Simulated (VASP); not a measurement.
# Ga2BAs3 (P3m1) in VASP: further runs

Aim: see how the results for Ga2BAs3 move with the level of theory and the settings. Levels: PBE, r2SCAN. Tasks: single point.

Everything below comes from runs of VASP 6.6.1. Logs are shortened: lines on timing, memory, paths and dates and some standing lists are left out, and cuts for length are marked.

### 1 The cell of the first run

Symmetry: P3m1, No. 156, trigonal system. The conventional cell has a = 3.809 Å, b = 3.809 Å, c = 9.414 Å, α = 90.00°, β = 90.00°, γ = 120.00°. Within 2.7 Å of B (site symmetry 3m) lie 4 As at 2.07 to 2.29 Å. Within 3.1 Å of Ga (site symmetry 3m) lie 4 As at 2.38 to 2.45 Å. Within 3.1 Å of Ga (site symmetry 3m) lie 4 As at 2.38 to 2.43 Å. As (site symmetry 3m) has 3 B at 2.29 Å and 1 Ga at 2.45 Å within 3.0 Å. Within 3.1 Å of As (site symmetry 3m) lie 4 Ga at 2.38 to 2.43 Å. As (site symmetry 3m) has 1 B at 2.07 Å and 3 Ga at 2.38 Å within 2.7 Å.

### 2 Single point, PBE

File INCAR:

```
SYSTEM = Ga2BAs3
PREC = Accurate
ENCUT = 520
EDIFF = 1E-6
ISMEAR = -1
SIGMA = 0.02
LREAL = .FALSE.
LASPH = .TRUE.
NELM = 80
ALGO = Normal
ISIF = 2
LWAVE = .FALSE.
LCHARG = .FALSE.
GGA = PE
NBANDS = 31
```

File KPOINTS:

```
Automatic mesh
0
G
  12 12 4
  0 0 0
```

File POSCAR:

```
Ga2BAs3
1.0
    3.8089396349      0.0000000000      0.0000000000
   -1.9044698175      3.2986384853      0.0000000000
    0.0000000000      0.0000000000      9.4135273083
B Ga As
1 2 3
Direct
    0.0000000000      0.0000000000      0.0061213695
    0.6666666667      0.3333333333      0.6776312314
    0.3333333333      0.6666666667      0.3227224396
    0.6666666667      0.3333333333      0.9374376138
    0.3333333333      0.6666666667      0.5804118010
    0.0000000000      0.0000000000      0.2256755446
```

Potentials or basis: VASP PAW PBE potentials, release 64 (B, Ga_d, As).

Run with:

```sh
cat potpaw_PBE.64/B/POTCAR potpaw_PBE.64/Ga_d/POTCAR potpaw_PBE.64/As/POTCAR > POTCAR
mpirun -np 1 vasp_std > vasp.out
```

OUTCAR:

```text
SYSTEM = Ga2BAs3
   PREC = Accurate
   ENCUT = 520
   EDIFF = 1E-6
   ISMEAR = -1
   LREAL = .FALSE.
   LASPH = .TRUE.
   NELM = 80
   ISIF = 2
   GGA = PE

 ion  position               nearest neighbor table
   1  0.000  0.000  0.006-   6 2.07   4 2.29   4 2.29   4 2.29
   2  0.667  0.333  0.678-   5 2.38   5 2.38   5 2.38   4 2.45
   3  0.333  0.667  0.323-   6 2.38   6 2.38   6 2.38   5 2.43
   4  0.667  0.333  0.937-   1 2.29   1 2.29   1 2.29   2 2.45
   5  0.333  0.667  0.580-   2 2.38   2 2.38   2 2.38   3 2.43
   6  0.000  0.000  0.226-   1 2.07   3 2.38   3 2.38   3 2.38

  LATTYP: Found a hexagonal cell.
 ALAT       =     3.8089396349
 C/A-ratio  =     2.4714299019

  Lattice vectors:

 A1 = (   3.8089396349,   0.0000000000,   0.0000000000)
 A2 = (  -1.9044698175,   3.2986384853,   0.0000000000)
 A3 = (   0.0000000000,   0.0000000000,   9.4135273083)

Analysis of symmetry for initial positions (statically):
=====================================================================
 Subroutine PRICEL returns:
 Original cell was already a primitive cell.

 Routine SETGRP: Setting up the symmetry group for a
 hexagonal supercell.

 Subroutine GETGRP returns: Found  6 space group operations
 (whereof  6 operations were pure point group operations)
 out of a pool of 24 trial point group operations.

The static configuration has the point symmetry C_3v.

Analysis of symmetry for dynamics (positions and initial velocities):
=====================================================================
 Subroutine PRICEL returns:
 Original cell was already a primitive cell.

 Routine SETGRP: Setting up the symmetry group for a
 hexagonal supercell.

 Subroutine GETGRP returns: Found  6 space group operations
 (whereof  6 operations were pure point group operations)
 out of a pool of 24 trial point group operations.

The dynamic configuration has the point symmetry C_3v.

 Subroutine INISYM returns: Found  6 space group operations
 (whereof  6 operations are pure point group operations),
 and found     1 'primitive' translations

----------------------------------------------------------------------------------------

                                     Primitive cell

  volume of cell :     118.2745

  direct lattice vectors                    reciprocal lattice vectors
     3.808939635  0.000000000  0.000000000     0.262540259  0.151577689  0.000000000
    -1.904469818  3.298638485  0.000000000     0.000000000  0.303155379  0.000000000
     0.000000000  0.000000000  9.413527308     0.000000000  0.000000000  0.106230106

  length of vectors
     3.808939635  3.808939635  9.413527308     0.303155379  0.303155379  0.106230106

  position of ions in fractional coordinates (direct lattice)
     0.000000000  0.000000000  0.006121370
     0.666666667  0.333333333  0.677631231
     0.333333333  0.666666667  0.322722440
     0.666666667  0.333333333  0.937437614
     0.333333333  0.666666667  0.580411801
     0.000000000  0.000000000  0.225675545

  ion indices of the primitive-cell ions
   primitive index   ion index
                 1           1
                 2           2
                 3           3
                 4           4
                 5           5
                 6           6

----------------------------------------------------------------------------------------

 KPOINTS: Automatic mesh

Automatic generation of k-mesh.
 Grid dimensions read from file:
 generate k-points for:   12   12    4

 Generating k-lattice:

  Cartesian coordinates                     Fractional coordinates (reciprocal lattice)
     0.021878355  0.012631474  0.000000000     0.083333333  0.000000000  0.000000000
     0.000000000  0.025262948  0.000000000     0.000000000  0.083333333  0.000000000
     0.000000000  0.000000000  0.026557526     0.000000000  0.000000000  0.250000000

  Length of vectors
     0.025262948  0.025262948  0.026557526

  Shift w.r.t. Gamma in fractional coordinates (k-lattice)
     0.000000000  0.000000000  0.000000000

 Subroutine IBZKPT returns following result:
 ===========================================

 Found     69 irreducible k-points:

 Following reciprocal coordinates:
            Coordinates               Weight
  0.000000  0.000000  0.000000      1.000000
  0.083333  0.000000  0.000000      6.000000
  0.166667  0.000000  0.000000      6.000000
  0.250000 -0.000000  0.000000      6.000000
  0.333333 -0.000000  0.000000      6.000000
  0.416667 -0.000000  0.000000      6.000000
[... 16 lines left out ...]
  0.166667  0.000000  0.250000      6.000000
  0.000000  0.166667  0.250000      6.000000
 [... further k-points ...]
   k-points           NKPTS =     69   k-points in BZ     NKDIM =     69   number of bands    NBANDS=     31
   number of dos      NEDOS =    301   number of ions     NIONS =      6
   total plane-waves  NPLWV =  54880
   dimension x,y,z NGX =    28 NGY =   28 NGZ =   70
   dimension x,y,z NGXF=    56 NGYF=   56 NGZF=  140
   ions per type =               1   2   3
   NGX,Y,Z   is equivalent  to a cutoff of  12.22, 12.22, 12.36 a.u.
   NGXF,Y,Z  is equivalent  to a cutoff of  24.44, 24.44, 24.72 a.u.
 SYSTEM =  Ga2BAs3
   PREC   = accura    normal or accurate (medium, high low for compatibility)
   ISTART =      0    job   : 0-new  1-cont  2-samecut
   ICHARG =      2    charge: 1-file 2-atom 10-const
   ISPIN  =      1    spin polarized calculation?
   LNONCOLLINEAR =      F non collinear calculations
   LSORBIT =      F    spin-orbit coupling
   LASPH  =      T    aspherical Exc in radial PAW
   ENCUT  =  520.0 eV  38.22 Ry    6.18 a.u.   7.08  7.08 17.50*2*pi/ulx,y,z
   NELM   =     80;   NELMIN=  2; NELMDL= -5     # of ELM steps
   EDIFF  = 0.1E-05   stopping-criterion for ELM
   LREAL  =      F    real-space projection
   EDIFFG = 0.1E-04   stopping-criterion for IOM
   NSW    =      0    number of steps for IOM
   IBRION =     -1    ionic relax: 0-MD 1-quasi-New 2-CG
   NFREE  =      0    steps in history (QN), initial steepest desc. (CG)
   ISIF   =      2    stress and relaxation
   ISYM   =      2    0-nonsym 1-usesym 2-fastsym
   POTIM  = 0.5000    time-step for ionic-motion
   TEBEG  =    0.0;   TEEND  =   0.0 temperature during run
   PSTRESS=    0.0 pullay stress
   NELECT =      44.0000    total number of electrons
   NUPDOWN=      -1.0000    fix difference up-down
   EMIN   =  10.00;   EMAX   =-10.00  energy-range for DOS
   EFERMI =   0.00;   METHOD = LEGACY
   ISMEAR =    -1;   SIGMA  =   0.02  broadening in eV -4-tet -1-fermi 0-gaus
   EFERMI_NEDOS =   21; number of points for ismear=-14 and -15
   IALGO  =     38    algorithm
   IMIX   =      4    mixing-type and parameters
     AMIX     =   0.40;   BMIX     =  1.00
     AMIX_MAG =   1.60;   BMIX_MAG =  1.00
  volume/ion in A,a.u.               =      19.71       133.03
  Fermi-wavevector in a.u.,A,eV,Ry     =   1.177413  2.224987 18.861761  1.386300
  Thomas-Fermi vector in A             =   2.313760
   LORBIT       =      0    0 simple, 1 ext, 2 COOP (PROOUT), +10 PAW based schemes
   GGA     = PE    functional components
   LHFCALC =     F    Hartree Fock is set to
   AEXX    =    0.0000 exact exchange contribution
   IVDW    =     0    specifies the selected vdW correction
   LEPSILON=     F    determine dielectric tensor
   LRPA    =     F    only Hartree local field effects (RPA)
 non-spin polarized calculation
  energy-cutoff  :      520.00
  volume of cell :      118.27
 maximum number of plane-waves:      3204
   NGX = 15   NGY = 15   NGZ = 35

 number of electron      44.0000006 magnetization

 Free energy of the ion-electron system (eV)
  ---------------------------------------------------
  ext. energy  EPLUGINS =         0.00000000
  ---------------------------------------------------
  free energy    TOTEN  =       -26.80623220 eV

  energy without entropy =      -26.80618752  energy(sigma->0) =      -26.80620986

 E-fermi :   4.7957     XC(G=0):  -9.8355

 val. band max:        4.7319490055   @ k =   0.0000   0.0000   0.0000
 cond. band min:       4.8453002454   @ k =   0.0000   0.0000   0.0000
 fundamental gap:      0.1133512399
 Fermi energy:         4.7956651844

 k-point     1 :       0.0000    0.0000    0.0000
  band No.  band energies     occupation
      1     -10.4895      2.00000
      2     -10.4267      2.00000
      3     -10.4267      2.00000
      4     -10.3907      2.00000
      5     -10.3554      2.00000
      6     -10.3554      2.00000
[... 23 lines left out ...]
     30       9.0443      0.00000
     31       9.6465      0.00000

 k-point     2 :       0.0833    0.0000    0.0000
  band No.  band energies     occupation
      1     -10.4925      2.00000
      2     -10.4324      2.00000
      3     -10.4242      2.00000
      4     -10.3907      2.00000
      5     -10.3557      2.00000
      6     -10.3532      2.00000
[... 23 lines left out ...]
     30       9.2399      0.00000
     31       9.5368      0.00000

 k-point     3 :       0.1667    0.0000    0.0000
  band No.  band energies     occupation
      1     -10.5024      2.00000
      2     -10.4481      2.00000
      3     -10.4176      2.00000
      4     -10.3904      2.00000
      5     -10.3545      2.00000
      6     -10.3481      2.00000
[... 23 lines left out ...]
     30       9.7623      0.00000
     31       9.7681      0.00000

 k-point     4 :       0.2500   -0.0000    0.0000
  band No.  band energies     occupation
      1     -10.5184      2.00000
      2     -10.4683      2.00000
      3     -10.4097      2.00000
      4     -10.3887      2.00000
      5     -10.3547      2.00000
      6     -10.3423      2.00000
[... 635 lines left out ...]
     30       9.3003      0.00000
     31       9.3627      0.00000

 k-point    23 :       0.1667    0.0000    0.2500
  band No.  band energies     occupation
      1     -10.5017      2.00000
      2     -10.4498      2.00000
      3     -10.4176      2.00000
      4     -10.3899      2.00000
      5     -10.3531      2.00000
      6     -10.3481      2.00000
[... 23 lines left out ...]
     30       9.8051      0.00000
     31       9.8433      0.00000

 k-point    24 :       0.0000    0.1667    0.2500
  band No.  band energies     occupation
      1     -10.5019      2.00000
      2     -10.4494      2.00000
      3     -10.4176      2.00000
      4     -10.3903      2.00000
      5     -10.3533      2.00000
      6     -10.3481      2.00000
[... 23 lines left out ...]
     30       9.8727      0.00000
     31       9.9036      0.00000

 [... further k-points ...]

------------------------ aborting loop because EDIFF is reached ----------------------------------------

  FORCE on cell =-STRESS in cart. coord.  units (eV):
  Direction    XX          YY          ZZ          XY          YZ          ZX
  --------------------------------------------------------------------------------------
  -------------------------------------------------------------------------------------
  Total        2.0097763      2.0097763      2.2908535     -0.0000000      0.0000000      0.0000000
  in kB       27.2249515     27.2249515     31.0324953     -0.0000000      0.0000000      0.0000000
  external PRESSURE =      28.4941328 kB  Pullay stress =       0.0000000 kB

 VOLUME and BASIS-vectors are now :
 -----------------------------------------------------------------------------
  energy-cutoff  :      520.00
  volume of cell :      118.27
      direct lattice vectors                 reciprocal lattice vectors
     3.808939635  0.000000000  0.000000000     0.262540259  0.151577689  0.000000000
    -1.904469818  3.298638485  0.000000000     0.000000000  0.303155379  0.000000000
     0.000000000  0.000000000  9.413527308     0.000000000  0.000000000  0.106230106

 POSITION                                       TOTAL-FORCE (eV/Angst)
 -----------------------------------------------------------------------------------
      0.00000      0.00000      0.05762         0.000000      0.000000     -0.115151
      1.90447      1.09955      6.37890        -0.000000     -0.000000      0.068578
     -0.00000      2.19909      3.03796         0.000000     -0.000000      0.055211
      1.90447      1.09955      8.82459         0.000000      0.000000      0.180513
     -0.00000      2.19909      5.46372        -0.000000      0.000000     -0.052515
      0.00000      0.00000      2.12440         0.000000      0.000000     -0.136636
 -----------------------------------------------------------------------------------
    total drift:                               -0.000004      0.000001     -0.000787

  FREE ENERGIE OF THE ION-ELECTRON SYSTEM (eV)
  ---------------------------------------------------
  free  energy   TOTEN  =       -26.8062321987 eV

  energy  without entropy=      -26.8061875190  energy(sigma->0) =      -26.80620986
```

Run time: 3.3 min. Hardware: 1 thread of Intel Xeon 6975P-C, shared host; peak memory 0.37 GiB.

Results:

- Free energy: -26.8062 eV
- Pressure: 2.8 GPa
- Largest force: 0.181 eV/Å
- Band gap on the k mesh: 0.11 eV, direct

Forces in eV/Å, atoms in the order of the input:
```
B    0.000  0.000 -0.115
Ga   0.000  0.000  0.069
Ga   0.000  0.000  0.055
As   0.000  0.000  0.181
As   0.000  0.000 -0.053
As   0.000  0.000 -0.137
```

Levels at points of the mesh, in eV from the valence-band top:
| k point | band 18 | band 19 | band 20 | band 21 | band 22 | band 23 | band 24 | band 25 | band 26 | band 27 |
| --- | --- | --- | --- | --- | --- | --- | --- | --- | --- | --- |
| (0.00, 0.00, 0.00) | -0.83 | -0.83 | -0.59 | 0.00 | 0.00 | 0.11 | 1.38 | 1.99 | 2.77 | 2.77 |
| (0.50, 0.00, 0.00) | -3.59 | -3.28 | -3.12 | -2.12 | -1.78 | 0.86 | 1.13 | 2.09 | 2.51 | 3.89 |
| (0.00, 0.00, 0.50) | -2.07 | -0.58 | -0.58 | -0.31 | -0.31 | 0.21 | 1.98 | 2.47 | 2.99 | 2.99 |
| (0.50, 0.00, 0.50) | -4.07 | -3.52 | -2.50 | -1.75 | -1.38 | 0.68 | 1.25 | 1.99 | 2.85 | 3.24 |

A k mesh can miss the band edges.

(Continued in part 2 of 2.)
